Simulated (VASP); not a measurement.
# Zr8Si15 (an interface model) in VASP: further runs

Zr8Si15 (an interface model) is run at these levels: PBE; tasks: single point.

Program: VASP 6.6.1. These are calculated values, not measurements. Logs are shortened: lines on timing, memory, paths and dates and some standing lists are left out, and cuts for length are marked.

## Step 1: The cell of the first run

The cell holds layers of an interface, 46 atoms: a = 6.699 Å, b = 6.699 Å, c = 25.696 Å, α = 90.00°, β = 90.00°, γ = 120.00°.

## Step 2: Single point, PBE

Contents of INCAR:

```
SYSTEM = Zr8Si15
ALGO = Normal ; EDIFF = 1E-7
ENCUT = 520 ; GGA = PE
ISIF = 2 ; ISMEAR = 0
LASPH = .True. ; LCHARG = .False.
LREAL = Auto ; LUSENCCL = .False.
LWAVE = .False. ; NBANDS = 185
NELM = 80 ; PREC = Accurate
SIGMA = 0.1
```

Contents of KPOINTS:

```
k-points
0
Gamma
  6 6 1
  0 0 0
```

Contents of POSCAR:

```
Zr8Si15
1.0
    6.6994692723      0.0000000000      0.0000000000
   -3.3497346361      5.8019105817      0.0000000000
    0.0000000000      0.0000000000     25.6955081568
Si Zr
30 16
Direct
   -0.3212177870      0.6675248782      0.0083420928
    0.3220759986     -0.0121155463      0.0083420928
   -0.0008582116      0.3445906681      0.0083420928
    0.3381830190      0.6659929169      0.0420818719
    0.0006737497      0.0055234354      0.0420818719
   -0.3388567687      0.3284836477      0.0420818719
   -0.6635190816      0.6669586009      0.1346991676
   -0.0002919343      0.0028556508      0.1346991676
   -0.3361889842      0.3301857482      0.1346991676
    0.0000000000      0.6666666667      0.1638645698
   -0.3333333333      0.0000000000      0.1659640870
   -0.6666666667      0.3333333333      0.1654947591
   -1.0000000000      0.6666666667      0.2566900820
   -0.3333333333      0.0000000000      0.2580597511
   -0.6666666667      0.3333333333      0.2573688250
   -0.3335447489      0.6656365743      0.2880547023
   -0.6674853434      0.0002114156      0.2880547023
   -0.9989699076      0.3341520101      0.2880547023
   -1.3350574635      0.6642303819      0.3803224714
   -0.6673788213      0.0017241302      0.3803224714
   -0.9975637152      0.3340454880      0.3803224714
   -0.6660395224      0.6705771854      0.4107013387
   -1.0039105187     -0.0032833744      0.4107013387
   -1.3300499589      0.3327061890      0.4107013387
   -1.6658741710      0.6691011902      0.5031707762
   -1.0024345235     -0.0016420278      0.5031707762
   -1.3316913055      0.3325408376      0.5031707762
   -1.0000000000      0.6666666667      0.5380389782
   -1.3333333333      0.0000000000      0.5389035973
   -1.6666666667      0.3333333333      0.5344621589
   -1.6666666667      0.3333333333      0.6388449368
   -1.6715797761      0.8059534622      0.6227345842
   -1.1891334284      0.3382464427      0.6227345842
   -1.1392867955      0.8558000950      0.6227345842
   -1.4991244310      0.1524392443      0.7237617918
   -1.4857725776      0.6817696580      0.7237617918
   -1.0151029913      0.1657910977      0.7237617918
   -1.0000000000      0.6666666667      0.7199688044
   -1.6666666667      0.3333333333      0.8224445405
   -1.6782208317      0.8348256945      0.8229357730
   -1.1536201405      0.3448874984      0.8229357730
   -1.1681590278      0.8202868071      0.8229357730
   -1.4764242228      0.1790837058      0.9159126635
   -1.5124170391      0.6778254048      0.9159126635
   -1.0111587381      0.1430908894      0.9159126635
   -1.0000000000      0.6666666667      0.9227458221
```

Potentials or basis: VASP PAW PBE potentials, release 64 (Si, Zr_sv).

On the command line:

```bash
cat potpaw_PBE.64/Si/POTCAR potpaw_PBE.64/Zr_sv/POTCAR > POTCAR
mpirun -np 1 vasp_std > vasp.out
```

OUTCAR:

```text
SYSTEM = Zr8Si15
   EDIFF = 1E-7
   ENCUT = 520
   GGA = PE
   ISIF = 2
   ISMEAR = 0
   LASPH = .True.
   LREAL = Auto
   NELM = 80
   PREC = Accurate

 ion  position               nearest neighbor table
   1  0.679  0.668  0.008-   5 2.38   6 2.38   4 2.44  44 2.72  46 3.08
   2  0.322  0.988  0.008-   4 2.38   5 2.38   6 2.44  43 2.72  46 3.08
   3  0.999  0.345  0.008-   6 2.38   4 2.38   5 2.44  45 2.72  46 3.08
   4  0.338  0.666  0.042-   2 2.38   3 2.38   7 2.38   1 2.44  44 3.38
   5  0.001  0.006  0.042-   1 2.38   2 2.38   8 2.38   3 2.44  45 3.38
   6  0.661  0.328  0.042-   3 2.38   1 2.38   9 2.38   2 2.44  43 3.38
   7  0.336  0.667  0.135-  12 2.36  11 2.36  10 2.37   4 2.38
   8  1.000  0.003  0.135-  12 2.36  11 2.36  10 2.37   5 2.38
   9  0.664  0.330  0.135-  12 2.36  11 2.36  10 2.37   6 2.38
  10  0.000  0.667  0.164-   8 2.37   7 2.37   9 2.37  13 2.39
  11  0.667  0.000  0.166-   8 2.36   9 2.36   7 2.36  14 2.37
  12  0.333  0.333  0.165-  15 2.36   7 2.36   9 2.36   8 2.36
[... 10 lines left out ...]
  23  0.996  0.997  0.411-  19 2.36  20 2.37  21 2.37  26 2.38
  24  0.670  0.333  0.411-  21 2.36  19 2.37  20 2.37  27 2.38
  25  0.334  0.669  0.503-  22 2.38  30 2.39  28 2.40  29 2.40  32 3.21
  26  0.998  0.998  0.503-  23 2.38  30 2.39  28 2.40  29 2.40  34 3.21
  27  0.668  0.333  0.503-  24 2.38  30 2.39  28 2.40  29 2.40  33 3.21
  28  0.000  0.667  0.538-  26 2.40  25 2.40  27 2.40  34 2.90  32 2.90  33 2.90
  29  0.667  0.000  0.539-  27 2.40  26 2.40  25 2.40  33 2.92  34 2.92  32 2.92
  30  0.333  0.333  0.534-  26 2.39  25 2.39  27 2.39  31 2.68
  31  0.333  0.333  0.639-  30 2.68  37 2.97  35 2.97  36 2.97  34 3.21  32 3.21  33 3.21  32 3.54
                            33 3.54  34 3.54
  32  0.328  0.806  0.623-  28 2.90  29 2.92  38 3.15  36 3.16  31 3.21  25 3.21  35 3.28  34 3.31
                            33 3.31  33 3.41  34 3.41  31 3.54
  33  0.811  0.338  0.623-  28 2.90  29 2.92  38 3.15  35 3.16  31 3.21  27 3.21  37 3.28  34 3.31
                            32 3.31  32 3.41  34 3.41  31 3.54
  34  0.861  0.856  0.623-  28 2.90  29 2.92  38 3.15  37 3.16  31 3.21  26 3.21  36 3.28  32 3.31
                            33 3.31  33 3.41  32 3.41  31 3.54
  35  0.501  0.152  0.724-  31 2.97  40 3.15  33 3.16  36 3.20  37 3.20  39 3.24  41 3.24  32 3.28
                            38 3.31  38 3.40  36 3.50  37 3.50
  36  0.514  0.682  0.724-  31 2.97  42 3.15  32 3.16  35 3.20  37 3.20  39 3.24  40 3.24  34 3.28
                            38 3.31  38 3.40  35 3.50  37 3.50
  37  0.985  0.166  0.724-  31 2.97  41 3.15  34 3.16  35 3.20  36 3.20  39 3.24  42 3.24  33 3.28
                            38 3.31  38 3.40  35 3.50  36 3.50
  38  0.000  0.667  0.720-  34 3.15  32 3.15  33 3.15  42 3.24  41 3.24  40 3.24  36 3.31  35 3.31
                            37 3.31  37 3.40  35 3.40  36 3.40
  39  0.333  0.333  0.822-  43 3.13  45 3.13  44 3.13  37 3.24  35 3.24  36 3.24  40 3.30  41 3.30
                            42 3.30  41 3.40  42 3.40  40 3.40
  40  0.322  0.835  0.823-  44 3.04  43 3.12  35 3.15  46 3.17  42 3.23  41 3.23  38 3.24  36 3.24
                            39 3.30  39 3.40  41 3.47  42 3.47
  41  0.846  0.345  0.823-  43 3.04  45 3.12  37 3.15  46 3.17  42 3.23  40 3.23  38 3.24  35 3.24
                            39 3.30  39 3.40  40 3.47  42 3.47
  42  0.832  0.820  0.823-  45 3.04  44 3.12  36 3.15  46 3.17  41 3.23  40 3.23  38 3.24  37 3.24
                            39 3.30  39 3.40  40 3.47  41 3.47
  43  0.524  0.179  0.916-   2 2.72  41 3.04  40 3.12  39 3.13  46 3.23  44 3.24  45 3.24   6 3.38
                            45 3.47  44 3.47  46 3.48
  44  0.488  0.678  0.916-   1 2.72  40 3.04  42 3.12  39 3.13  46 3.23  45 3.24  43 3.24   4 3.38
                            43 3.47  45 3.47  46 3.48
  45  0.989  0.143  0.916-   3 2.72  42 3.04  41 3.12  39 3.13  46 3.23  44 3.24  43 3.24   5 3.38
                            43 3.47  44 3.47  46 3.48
  46  0.000  0.667  0.923-   1 3.08   3 3.08   2 3.08  42 3.17  41 3.17  40 3.17  45 3.23  44 3.23
                            43 3.23  44 3.48  43 3.48  45 3.48

  LATTYP: Found a hexagonal cell.
 ALAT       =     6.6994692723
 C/A-ratio  =     3.8354542893

  Lattice vectors:

 A1 = (   6.6994692723,   0.0000000000,   0.0000000000)
 A2 = (  -3.3497346361,   5.8019105817,   0.0000000000)
 A3 = (   0.0000000000,   0.0000000000,  25.6955081568)

Analysis of symmetry for initial positions (statically):
=====================================================================
 Subroutine PRICEL returns:
 Original cell was already a primitive cell.

 Routine SETGRP: Setting up the symmetry group for a
 hexagonal supercell.

 Subroutine GETGRP returns: Found  3 space group operations
 (whereof  1 operations were pure point group operations)
 out of a pool of 24 trial point group operations.

The static configuration has the point symmetry C_1 .
 The point group associated with its full space group is C_3 .

Analysis of symmetry for dynamics (positions and initial velocities):
=====================================================================
 Subroutine PRICEL returns:
 Original cell was already a primitive cell.

 Routine SETGRP: Setting up the symmetry group for a
 hexagonal supercell.

[... 139 lines left out ...]

  Shift w.r.t. Gamma in fractional coordinates (k-lattice)
     0.000000000  0.000000000  0.000000000

 Subroutine IBZKPT returns following result:
 ===========================================

 Found      8 irreducible k-points:

 Following reciprocal coordinates:
            Coordinates               Weight
  0.000000  0.000000  0.000000      1.000000
  0.166667  0.000000  0.000000      6.000000
  0.333333  0.000000  0.000000      6.000000
  0.500000  0.000000  0.000000      3.000000
  0.166667  0.166667  0.000000      6.000000
  0.333333  0.166667  0.000000      6.000000
 -0.333333  0.500000  0.000000      6.000000
  0.333333  0.333333  0.000000      2.000000
   k-points           NKPTS =      8   k-points in BZ     NKDIM =      8   number of bands    NBANDS=    185
   number of dos      NEDOS =    301   number of ions     NIONS =     46
   total plane-waves  NPLWV = 480000
   dimension x,y,z NGX =    50 NGY =   50 NGZ =  192
   dimension x,y,z NGXF=   100 NGYF=  100 NGZF=  384
   ions per type =              30  16
   NGX,Y,Z   is equivalent  to a cutoff of  12.41, 12.41, 12.42 a.u.
   NGXF,Y,Z  is equivalent  to a cutoff of  24.81, 24.81, 24.84 a.u.
 SYSTEM =  Zr8Si15
   PREC   = accura    normal or accurate (medium, high low for compatibility)
   ISTART =      0    job   : 0-new  1-cont  2-samecut
   ICHARG =      2    charge: 1-file 2-atom 10-const
   ISPIN  =      1    spin polarized calculation?
   LNONCOLLINEAR =      F non collinear calculations
   LSORBIT =      F    spin-orbit coupling
   LASPH  =      T    aspherical Exc in radial PAW
   ENCUT  =  520.0 eV  38.22 Ry    6.18 a.u.  12.46 12.46 47.78*2*pi/ulx,y,z
   NELM   =     80;   NELMIN=  2; NELMDL= -5     # of ELM steps
   EDIFF  = 0.1E-06   stopping-criterion for ELM
   LREAL  =      T    real-space projection
   EDIFFG = 0.1E-05   stopping-criterion for IOM
   NSW    =      0    number of steps for IOM
   IBRION =     -1    ionic relax: 0-MD 1-quasi-New 2-CG
   NFREE  =      0    steps in history (QN), initial steepest desc. (CG)
   ISIF   =      2    stress and relaxation
   ISYM   =      2    0-nonsym 1-usesym 2-fastsym
   POTIM  = 0.5000    time-step for ionic-motion
   TEBEG  =    0.0;   TEEND  =   0.0 temperature during run
   PSTRESS=    0.0 pullay stress
   NELECT =     312.0000    total number of electrons
   NUPDOWN=      -1.0000    fix difference up-down
   EMIN   =  10.00;   EMAX   =-10.00  energy-range for DOS
   EFERMI =   0.00;   METHOD = LEGACY
   ISMEAR =     0;   SIGMA  =   0.10  broadening in eV -4-tet -1-fermi 0-gaus
   EFERMI_NEDOS =   21; number of points for ismear=-14 and -15
   IALGO  =     38    algorithm
   IMIX   =      4    mixing-type and parameters
     AMIX     =   0.40;   BMIX     =  1.00
     AMIX_MAG =   1.60;   BMIX_MAG =  1.00
  volume/ion in A,a.u.               =      21.71       146.52
  Fermi-wavevector in a.u.,A,eV,Ry     =   1.110802  2.099112 16.787984  1.233882
  Thomas-Fermi vector in A             =   2.247358
   LORBIT       =      0    0 simple, 1 ext, 2 COOP (PROOUT), +10 PAW based schemes
   GGA     = PE    functional components
   LHFCALC =     F    Hartree Fock is set to
   AEXX    =    0.0000 exact exchange contribution
   IVDW    =     0    specifies the selected vdW correction
   LEPSILON=     F    determine dielectric tensor
   LRPA    =     F    only Hartree local field effects (RPA)
 non-spin polarized calculation
 Gauss-broadening in eV      SIGMA  =   0.10
  energy-cutoff  :      520.00
  volume of cell :      998.78
 maximum number of plane-waves:     26999
 NGX is ok and might be reduce to    50

 number of electron     312.0000000 magnetization

 Free energy of the ion-electron system (eV)
  ---------------------------------------------------
  ext. energy  EPLUGINS =         0.00000000
  ---------------------------------------------------
  free energy    TOTEN  =      -296.78375872 eV

  energy without entropy =     -296.65056066  energy(sigma->0) =     -296.71715969

 E-fermi :   6.9720     XC(G=0):  -9.9718

 val. band max:        6.9607446116   @ k =   0.3333   0.0000   0.0000
 cond. band min:       6.9748831609   @ k =   0.5000   0.0000   0.0000
 fundamental gap:      0.0141385493
 Fermi energy:         6.9719817048

 k-point     1 :       0.0000    0.0000    0.0000
  band No.  band energies     occupation
      1     -42.2001      2.00000
      2     -42.1115      2.00000
      3     -42.0680      2.00000
      4     -42.0680      2.00000
      5     -41.9746      2.00000
      6     -41.9243      2.00000
[... 1357 lines left out ...]
    167       7.4596      0.00000
    168       7.5722      0.00000
 [bands above 168 left out]

------------------------ aborting loop because EDIFF is reached ----------------------------------------

  FORCE on cell =-STRESS in cart. coord.  units (eV):
  Direction    XX          YY          ZZ          XY          YZ          ZX
  --------------------------------------------------------------------------------------
  -------------------------------------------------------------------------------------
  Total      -18.2241583    -18.2241583     -0.2435641     -0.0000004      0.0000000     -0.0000000
  in kB      -29.2340793    -29.2340793     -0.3907107     -0.0000006      0.0000000     -0.0000000
  external PRESSURE =     -19.6196231 kB  Pullay stress =       0.0000000 kB

 VOLUME and BASIS-vectors are now :
 -----------------------------------------------------------------------------
  energy-cutoff  :      520.00
  volume of cell :      998.78
      direct lattice vectors                 reciprocal lattice vectors
     6.699469272  0.000000000  0.000000000     0.149265555  0.086178508 -0.000000000
    -3.349734636  5.801910582  0.000000000     0.000000000  0.172357017  0.000000000
     0.000000000  0.000000000 25.695508157     0.000000000 -0.000000000  0.038917308

 POSITION                                       TOTAL-FORCE (eV/Angst)
 -----------------------------------------------------------------------------------
      2.31145      3.87292      0.21435         0.001532     -0.001008      0.007994
     -1.15141      5.73162      0.21435        -0.001639     -0.000823      0.007994
      5.53943      1.99928      0.21435         0.000107      0.001831      0.007994
      0.03475      3.86403      1.08132        -0.002414     -0.000310     -0.002754
     -0.01399      0.03205      1.08132         0.001475     -0.001936     -0.002754
      3.32898      1.90583      1.08132         0.000939      0.002245     -0.002754
[... 38 lines left out ...]
      6.14540      0.83020     23.53484        -0.007364     -0.001512      0.001477
     -2.23316      3.86794     23.71042         0.000000     -0.000000     -0.008657
 -----------------------------------------------------------------------------------
    total drift:                                0.000002     -0.000005     -0.002751

  FREE ENERGIE OF THE ION-ELECTRON SYSTEM (eV)
  ---------------------------------------------------
  free  energy   TOTEN  =      -296.7837587190 eV

  energy  without entropy=     -296.6505606645  energy(sigma->0) =     -296.71715969
```

It took 8.8 min on 1 × NVIDIA H100 80GB with 1 thread of AMD EPYC 7R13 (Zen 3), shared host; peak memory 2.3 GiB.

What came out:

```yaml
Free_energy: -296.7838 eV
Pressure: -2.0 GPa
Largest_force: 0.017 eV/Å
Band_gap_on_the_k_mesh: zero (bands 156 and 157 overlap by 0.61 eV)
```

Forces on the atoms (eV/Å):
```
Si   0.002 -0.001  0.008
Si  -0.002 -0.001  0.008
Si   0.000  0.002  0.008
Si  -0.002  0.000 -0.003
Si   0.001 -0.002 -0.003
Si   0.001  0.002 -0.003
Si   0.000  0.000  0.009
Si   0.000  0.000  0.009
Si   0.000  0.000  0.009
Si   0.000  0.000 -0.006
Si   0.000  0.000 -0.001
Si   0.000  0.000 -0.005
Si   0.000  0.000  0.010
Si   0.000  0.000  0.009
Si   0.000  0.000  0.007
Si   0.000 -0.001 -0.006
Si  -0.001  0.001 -0.006
Si   0.001  0.000 -0.006
Si   0.001  0.002  0.004
Si   0.001 -0.002  0.004
Si  -0.002  0.000  0.004
Si   0.000  0.002  0.000
Si  -0.001 -0.001  0.000
Si   0.001 -0.001  0.000
Si  -0.003  0.004 -0.003
Si  -0.002 -0.005 -0.003
Si   0.005  0.001 -0.003
Si   0.000  0.000 -0.006
Si   0.000  0.000 -0.012
Si   0.000  0.000 -0.017
Zr   0.000  0.000 -0.013
Zr   0.009 -0.003  0.002
Zr  -0.007 -0.006  0.002
Zr  -0.002  0.009  0.002
Zr   0.001 -0.001  0.005
Zr   0.001  0.002  0.005
Zr  -0.002  0.000  0.005
Zr   0.000  0.000 -0.009
Zr   0.000  0.000  0.004
Zr  -0.003  0.010 -0.003
Zr   0.010 -0.002 -0.003
Zr  -0.007 -0.008 -0.003
Zr   0.005 -0.006  0.001
Zr   0.002  0.007  0.001
Zr  -0.007 -0.002  0.001
Zr   0.000  0.000 -0.009
```

Levels at points of the mesh, in eV from the Fermi level:
```
           k point  band 152  band 153  band 154  band 155  band 156  band 157  band 158  band 159  band 160  band 161
(0.00, 0.00, 0.00)      0.05      0.18      0.26      0.26      0.35      0.45      0.45      0.55      0.55      0.55
(0.50, 0.00, 0.00)     -0.53     -0.48     -0.32     -0.26     -0.21     -0.13      0.00      0.04      0.12      0.20
```

(Continued in part 2 of 2.)

The gap in the log of VASP goes by the Fermi energy; the results here count the filled bands.